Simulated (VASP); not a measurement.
# Li8Nb8O23 (a cell with a defect) in VASP: notebook, part 2 of 2

VASP 6.6.1. Earlier steps stand in the parts before.

### 3 Single point, r2SCAN

Contents of POSCAR:

```
Li8Nb8O23
1.0
    2.5949501400      1.4981951600      4.6722232500
   -5.1899002700      2.9963903200      9.3444465000
    0.0000000000     -5.9927806400      9.3444465000
Li Nb O
8 8 23
Direct
    0.7056504700      0.3574267300      0.3660855900
    0.2122606300      0.1187218100      0.1086579300
    0.6520333100      0.3639240800      0.8934798500
    0.2756755300      0.1029570600      0.5981130300
    0.6951612300      0.8688931100      0.3720604900
    0.2229790100      0.6069387100      0.0990192100
    0.7258835600      0.8578465100      0.8534295500
    0.2253910200      0.6290372400      0.6102292800
    0.9853424700      0.5128313600      0.4815855600
    0.4930039800      0.2523826300      0.2495698400
    0.9850988100      0.5021212300      1.0019367000
    0.5882710500      0.2230655200      0.7625136200
    1.0023636300      1.0036149400      0.4961873500
    0.4920164600      0.7472727300      0.2526746100
    1.0109074800      0.9862561600      1.0171199100
    0.4991647800      0.7475386600      0.7524499500
    0.2766075000      0.3240764900      0.4486280600
    0.6337793400      0.4436906600      0.1382359000
    0.8850856600      0.1396034800      0.3209379200
    0.3816603500      0.0736499600      0.3952237100
    0.7697302800      0.1925517200      0.0725951100
    0.1371837600      0.3868968600      0.1933923600
    0.2825387000      0.3267254900      0.9313479100
    0.6416762600      0.4438398900      0.6350762800
    0.9375359500      0.1337711800      0.8100402600
    0.3921131300      0.0763033000      0.8905262700
    0.7572967700      0.1974516700      0.5738113300
    0.3752694000      0.5698247500      0.3971594300
    0.2964337200      0.8244991400      0.4361903300
    0.6447907800      0.9452912500      0.1297137600
    0.8953602700      0.6416585200      0.3039901900
    0.7582925200      0.6938667100      0.0732347800
    0.1229636100      0.8889280700      0.2017117500
    0.2834054000      0.8208341400      0.9437980600
    0.6606368700      0.9351474400      0.6376236800
    0.8915173700      0.6371654500      0.8198693000
    0.3760432100      0.5724647500      0.8958851500
    0.7936065000      0.6707800400      0.5825735800
    0.1527519200      0.8869330600      0.6917217400
```

Contents of INCAR.step1:

```
SYSTEM = Li8Nb8O23
PREC     = Accurate       ! precision mode
ENCUT    = 720            ! plane-wave cutoff, eV
ISMEAR   = -1             ! smearing method
SIGMA    = 0.01           ! smearing width, eV
LREAL    = Auto         
LASPH    = .TRUE.         ! aspherical terms in the spheres
NELM     = 120            ! most SCF steps
NELECT   = 264.0        
NBANDS   = 158            ! bands
GGA      = PE             ! functional
ALGO     = Normal         ! electronic algorithm
EDIFF    = 1E-5           ! SCF threshold, eV
LWAVE    = .TRUE.         ! write WAVECAR
LCHARG   = .FALSE.        ! write CHGCAR
GGA_COMPAT= .FALSE.
```

Contents of INCAR.step2:

```
SYSTEM = Li8Nb8O23
PREC     = Accurate       ! precision mode
ENCUT    = 720            ! plane-wave cutoff, eV
EDIFF    = 1E-6           ! SCF threshold, eV
ISMEAR   = -1             ! smearing method
SIGMA    = 0.01           ! smearing width, eV
LREAL    = Auto         
LASPH    = .TRUE.         ! aspherical terms in the spheres
NELM     = 120            ! most SCF steps
ALGO     = Normal         ! electronic algorithm
ISIF     = 2              ! what is computed and relaxed
LWAVE    = .FALSE.        ! write WAVECAR
LCHARG   = .TRUE.         ! write CHGCAR
METAGGA  = R2SCAN         ! meta-GGA
LMIXTAU  = .TRUE.       
LELF     = .TRUE.         ! ELF
LVHAR    = .TRUE.       
NELECT   = 264.0        
NBANDS   = 158            ! bands
ISTART   = 1            
GGA_COMPAT= .FALSE.
```

Contents of KPOINTS:

```
Automatic mesh
0
Gamma
  1 1 1
  0.25 0.25 0.25
```

Potentials or basis: VASP PAW PBE potentials, release 64 (Li_sv, Nb_sv, O).

Run with:

```
$ cat potpaw_PBE.64/Li_sv/POTCAR potpaw_PBE.64/Nb_sv/POTCAR potpaw_PBE.64/O/POTCAR > POTCAR
$ cp INCAR.step1 INCAR
$ mpirun -np 1 vasp_std > vasp.out
$ cp INCAR.step2 INCAR
$ mpirun -np 1 vasp_std > vasp.out
```

OUTCAR:

```text
SYSTEM = Li8Nb8O23
   PREC = Accurate
   ENCUT = 720
   EDIFF = 1E-6
   ISMEAR = -1
   LREAL = Auto
   LASPH = .TRUE.
   NELM = 120
   ISIF = 2
   METAGGA = R2SCAN
   NELECT = 264.0
   ISTART = 1

 ion  position               nearest neighbor table
   1  0.706  0.357  0.366-  27 2.03  28 2.09  22 2.13  17 2.19  19 2.28
   2  0.212  0.119  0.109-  19 2.06  23 2.10  30 2.11  26 2.26
   3  0.652  0.364  0.893-  37 1.93  21 1.95  23 2.08
   4  0.276  0.103  0.598-  35 1.97  17 2.05  25 2.09  20 2.15
   5  0.695  0.869  0.372-  20 1.99  33 2.08  29 2.17  38 2.21
   6  0.223  0.607  0.099-  31 2.04  18 2.06  34 2.09  37 2.10  22 2.27
   7  0.726  0.858  0.853-  39 2.09  32 2.10  26 2.17  35 2.22  36 2.26  34 2.26
   8  0.225  0.629  0.610-  29 2.00  36 2.01  24 2.09
   9  0.985  0.513  0.482-  31 1.82  17 1.88  24 1.91  38 2.06  28 2.13
  10  0.493  0.252  0.250-  22 1.88  20 1.89  21 1.89  18 2.12  19 2.17  17 2.21
  11  0.985  0.502  0.002-  36 1.87  18 1.87  23 1.94  32 2.12  22 2.15  37 2.17
  12  0.588  0.223  0.763-  25 1.85  27 1.87  26 1.87  23 2.09  24 2.13
  13  0.002  0.004  0.496-  19 1.87  35 1.89  29 1.92  20 2.12  27 2.17  39 2.18
  14  0.492  0.747  0.253-  32 1.88  28 1.89  33 1.91  31 2.11  29 2.12  30 2.20
  15  0.011  0.986  0.017-  30 1.85  34 1.87  33 1.98  25 2.05  21 2.15  26 2.21
  16  0.499  0.748  0.752-  39 1.87  37 1.89  38 1.93  35 2.14  34 2.14  36 2.15
  17  0.277  0.324  0.449-   9 1.88   4 2.05   1 2.19  10 2.21
[... 8 lines left out ...]
  26  0.392  0.076  0.891-  12 1.87   7 2.17  15 2.21   2 2.26
  27  0.757  0.197  0.574-  12 1.87   1 2.03  13 2.17
  28  0.375  0.570  0.397-  14 1.89   1 2.09   9 2.13
  29  0.296  0.824  0.436-  13 1.92   8 2.00  14 2.12   5 2.17
  30  0.645  0.945  0.130-  15 1.85   2 2.11  14 2.20
  31  0.895  0.642  0.304-   9 1.82   6 2.04  14 2.11
  32  0.758  0.694  0.073-  14 1.88   7 2.10  11 2.12
  33  0.123  0.889  0.202-  14 1.91  15 1.98   5 2.08
  34  0.283  0.821  0.944-  15 1.87   6 2.09  16 2.14   7 2.26
  35  0.661  0.935  0.638-  13 1.89   4 1.97  16 2.14   7 2.22
  36  0.892  0.637  0.820-  11 1.87   8 2.01  16 2.15   7 2.26
  37  0.376  0.572  0.896-  16 1.89   3 1.93   6 2.10  11 2.17
  38  0.794  0.671  0.583-  16 1.93   9 2.06   5 2.21
  39  0.153  0.887  0.692-  16 1.87   7 2.09  13 2.18

  LATTYP: Found a base centered monoclinic cell.
 ALAT       =    15.1977748256
 B/A-ratio  =     0.6829815986
 C/A-ratio  =     0.3652177898
 COS(beta)  =    -0.0918250328

  Lattice vectors:

 A1 = (   7.7848504100,  -1.4981951600,  -4.6722232500)
 A2 = (   2.5949501400,   7.4909758000,  -4.6722232500)
 A3 = (   2.5949501400,   1.4981951600,   4.6722232500)

Analysis of symmetry for initial positions (statically):
=====================================================================
 Subroutine PRICEL returns:
 Original cell was already a primitive cell.

 Routine SETGRP: Setting up the symmetry group for a
 base centered monoclinic supercell.

 Subroutine GETGRP returns: Found  1 space group operations
 (whereof  1 operations were pure point group operations)
 out of a pool of  4 trial point group operations.

The static configuration has the point symmetry C_1 .

Analysis of symmetry for dynamics (positions and initial velocities):
=====================================================================
 Subroutine PRICEL returns:
 Original cell was already a primitive cell.

 Routine SETGRP: Setting up the symmetry group for a
 base centered monoclinic supercell.

[... 134 lines left out ...]
            Coordinates               Weight
  0.250000  0.250000  0.250000      2.000000
   k-points           NKPTS =      1   k-points in BZ     NKDIM =      1   number of bands    NBANDS=    158
   number of dos      NEDOS =    301   number of ions     NIONS =     39
   total plane-waves  NPLWV = 480200
   dimension x,y,z NGX =    50 NGY =   98 NGZ =   98
   dimension x,y,z NGXF=   100 NGYF=  196 NGZF=  196
   ions per type =               8   8  23
   NGX,Y,Z   is equivalent  to a cutoff of  14.98, 14.68, 14.68 a.u.
   NGXF,Y,Z  is equivalent  to a cutoff of  29.95, 29.35, 29.35 a.u.
 SYSTEM =  Li8Nb8O23
   PREC   = accura    normal or accurate (medium, high low for compatibility)
   ISTART =      1    job   : 0-new  1-cont  2-samecut
   ICHARG =      0    charge: 1-file 2-atom 10-const
   ISPIN  =      1    spin polarized calculation?
   LNONCOLLINEAR =      F non collinear calculations
   LSORBIT =      F    spin-orbit coupling
   LASPH  =      T    aspherical Exc in radial PAW
   ENCUT  =  720.0 eV  52.92 Ry    7.27 a.u.  12.14 24.29 24.29*2*pi/ulx,y,z
   NELM   =    120;   NELMIN=  2; NELMDL=  0     # of ELM steps
   EDIFF  = 0.1E-05   stopping-criterion for ELM
   LREAL  =      T    real-space projection
   EDIFFG = 0.1E-04   stopping-criterion for IOM
   NSW    =      0    number of steps for IOM
   IBRION =     -1    ionic relax: 0-MD 1-quasi-New 2-CG
   NFREE  =      0    steps in history (QN), initial steepest desc. (CG)
   ISIF   =      2    stress and relaxation
   ISYM   =      2    0-nonsym 1-usesym 2-fastsym
   POTIM  = 0.5000    time-step for ionic-motion
   TEBEG  =    0.0;   TEEND  =   0.0 temperature during run
   PSTRESS=    0.0 pullay stress
   NELECT =     264.0000    total number of electrons
   NUPDOWN=      -1.0000    fix difference up-down
   EMIN   =  10.00;   EMAX   =-10.00  energy-range for DOS
   EFERMI =   0.00;   METHOD = LEGACY
   ISMEAR =    -1;   SIGMA  =   0.01  broadening in eV -4-tet -1-fermi 0-gaus
   EFERMI_NEDOS =   21; number of points for ismear=-14 and -15
   IALGO  =     38    algorithm
   IMIX   =      4    mixing-type and parameters
     AMIX     =   0.40;   BMIX     =  1.00
     AMIX_MAG =   1.60;   BMIX_MAG =  1.00
  volume/ion in A,a.u.               =      11.18        75.43
  Fermi-wavevector in a.u.,A,eV,Ry     =   1.385050  2.617365 26.100913  1.918363
  Thomas-Fermi vector in A             =   2.509496
   LORBIT       =      0    0 simple, 1 ext, 2 COOP (PROOUT), +10 PAW based schemes
   METAGGA = R2SCAN    functional components
   LHFCALC =     F    Hartree Fock is set to
   AEXX    =    0.0000 exact exchange contribution
   IVDW    =     0    specifies the selected vdW correction
   LEPSILON=     F    determine dielectric tensor
   LRPA    =     F    only Hartree local field effects (RPA)
 non-spin polarized calculation
  energy-cutoff  :      720.00
  volume of cell :      435.95
 maximum number of plane-waves:     19122
 NGX is ok and might be reduce to    48
   NGX = 25   NGY = 49   NGZ = 49

 number of electron     264.0000007 magnetization

 Free energy of the ion-electron system (eV)
  ---------------------------------------------------
  ext. energy  EPLUGINS =         0.00000000
  ---------------------------------------------------
  free energy    TOTEN  =      -475.22273599 eV

  energy without entropy =     -475.22273599  energy(sigma->0) =     -475.22273599

 E-fermi :   3.1777     XC(G=0): -11.0971

 val. band max:        2.8370995142   @ k =   0.2500   0.2500   0.2500
 cond. band min:       6.5830953528   @ k =   0.2500   0.2500   0.2500
 fundamental gap:      3.7459958385
 Fermi energy:         3.1776782285

 k-point     1 :       0.2500    0.2500    0.2500
  band No.  band energies     occupation
      1     -53.2984      2.00000
      2     -53.2463      2.00000
      3     -53.1581      2.00000
      4     -53.1306      2.00000
      5     -53.0791      2.00000
      6     -53.0474      2.00000
[... 136 lines left out ...]
    143       7.6679      0.00000
    144       7.7353      0.00000
 [bands above 144 left out]

------------------------ aborting loop because EDIFF is reached ----------------------------------------

  FORCE on cell =-STRESS in cart. coord.  units (eV):
  Direction    XX          YY          ZZ          XY          YZ          ZX
  --------------------------------------------------------------------------------------
  -------------------------------------------------------------------------------------
  Total      -25.5882128    -29.8388451    -30.1793600     -3.7884382     -2.6184318      6.0134291
  in kB      -94.0412301   -109.6630592   -110.9145121    -13.9231838     -9.6232022     22.1004209
  external PRESSURE =    -104.8729338 kB  Pullay stress =       0.0000000 kB

 VOLUME and BASIS-vectors are now :
 -----------------------------------------------------------------------------
  energy-cutoff  :      720.00
  volume of cell :      435.95
      direct lattice vectors                 reciprocal lattice vectors
     2.594950140  1.498195160  4.672223250     0.192681930  0.111244964  0.071343623
    -5.189900270  2.996390320  9.344446500    -0.096340965  0.055622482  0.035671811
     0.000000000 -5.992780640  9.344446500     0.000000000 -0.111244964  0.035671811

 POSITION                                       TOTAL-FORCE (eV/Angst)
 -----------------------------------------------------------------------------------
     -0.02388     -0.06568     10.05778        -0.014237      0.011844     -0.021336
     -0.06535      0.02258      3.11647        -0.006465      0.003129     -0.029260
     -0.19674     -3.28710     14.79619         0.030556      0.015256     -0.047014
      0.18103     -2.86284      7.83913         0.000703     -0.009026      0.015106
     -2.70556      1.41535     14.84397        -0.002612      0.010186     -0.037908
     -2.57133      1.55929      7.63859        -0.009243     -0.018459     -0.029010
[... 31 lines left out ...]
     -1.42191     -0.29234     15.41980        -0.027788     -0.044454     -0.000078
     -4.20671     -1.25889     15.46535         0.095500      0.024370      0.033030
 -----------------------------------------------------------------------------------
    total drift:                               -0.033995     -0.010028     -0.017519

  FREE ENERGIE OF THE ION-ELECTRON SYSTEM (eV)
  ---------------------------------------------------
  free  energy   TOTEN  =      -475.2227359860 eV

  energy  without entropy=     -475.2227359860  energy(sigma->0) =     -475.22273599
```

Wall time 41 min (1 thread of Oxide Virtual Turin-like, shared host); peak memory 1.1 GiB.

What came out:

| Item | Value |
| --- | --- |
| Free energy | -475.2227 eV |
| Largest force | 0.162 eV/Å |

Forces on the atoms (eV/Å):
```
Li  -0.014  0.012 -0.021
Li  -0.006  0.003 -0.029
Li   0.031  0.015 -0.047
Li   0.001 -0.009  0.015
Li  -0.003  0.010 -0.038
Li  -0.009 -0.018 -0.029
Li  -0.014 -0.024  0.000
Li  -0.013  0.016 -0.041
Nb  -0.020  0.083 -0.074
Nb   0.012  0.011 -0.058
Nb  -0.045  0.017 -0.036
Nb   0.091 -0.015 -0.024
Nb   0.003  0.006 -0.075
Nb   0.016  0.020 -0.037
Nb   0.043 -0.038 -0.054
Nb  -0.022 -0.032 -0.029
O   -0.113  0.046  0.003
O    0.074  0.062  0.015
O    0.023 -0.109  0.042
O   -0.080  0.062  0.015
O   -0.026 -0.126  0.047
O    0.100  0.034  0.048
O   -0.024  0.012  0.053
O    0.084  0.058  0.010
O   -0.103 -0.097 -0.081
O   -0.010  0.068  0.069
O    0.036 -0.095  0.071
O   -0.079  0.102  0.007
O   -0.071  0.026  0.015
O    0.085  0.073  0.063
O    0.010 -0.143  0.027
O   -0.002 -0.096  0.028
O    0.080  0.078 -0.018
O   -0.079  0.011  0.033
O    0.062  0.069  0.023
O   -0.002 -0.129  0.045
O   -0.083  0.056  0.027
O   -0.028 -0.044  0.000
O    0.096  0.024  0.033
```

Levels at points of the mesh, in eV from the Fermi level:
```csv
k point,band 130,band 131,band 132,band 133,band 134,band 135
"(0.25, 0.25, 0.25)",-0.46,-0.41,-0.34,3.41,3.63,3.65
```

Caveat: the k points lie up to 1.14 Å⁻¹ apart, too coarse for converged energies, forces and pressures; the cell carries a net charge on a neutralising background, which shifts energy and pressure; the cell is charged against a uniform background, so pressure and absolute levels hang on convention; the PAW data sets were made with another functional, which shifts forces and pressure a little.
